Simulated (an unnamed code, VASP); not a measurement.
**Fe: VASP beside the unnamed code**

```
CELL_PARAMETERS angstrom
-1.41594 1.41594 1.41594
1.41594 -1.41594 1.41594
1.41594 1.41594 -1.41594
ATOMIC_POSITIONS crystal
Fe 0.00000 0.00000 0.00000
```

Alike in both runs: functional PBE; k mesh 20 × 20 × 20; occupations gaussian, width 0.1 eV; collinear spin.

The unnamed code relaxed the structure, and its values are those at the end. VASP's run is a single point on that final structure, the one shown.

|  | VASP | unnamed code |
| --- | --- | --- |
| version | VASP 6.6.1 | unnamed code |
| potentials or method | VASP PAW PBE potentials, release 64 (Fe) | scalar-relativistic, plane waves, PAW |
| plane-wave cutoff (eV) | 520 | 420 |
| valence electrons in the cell | 8 | 16 |

```csv
,VASP,unnamed code,unnamed code less VASP
gap on the k mesh at the Fermi level (eV),none,none,-
pressure (GPa),0.0,0.0,-0.08
net moment per atom (μB),2.20,2.17,-0.027
size of the moment on the site where the two differ most (μB),2.19,2.22,+0.022
```

Site moments also hang on the region over which each program counts them. A gap of «none» marks a metal or a gap that the smearing closes. VASP's potentials hold 8 valence electrons a cell and the unnamed code's 16, so a difference there can come from the potentials and not from the codes.

Run times:

- unnamed code: 25 s of wall time on 1 thread of an Arm Neoverse V2, started by `dft run input.yaml --threads 1 --pin off --max-ram 2560MiB --backend cpu --events-out ev --progress --plain --runs-dir out`.

Each time is that of a single run on a shared host, so it is rough. The unnamed code's time covers its whole relaxation, of 4 steps. The unnamed code was a development build.
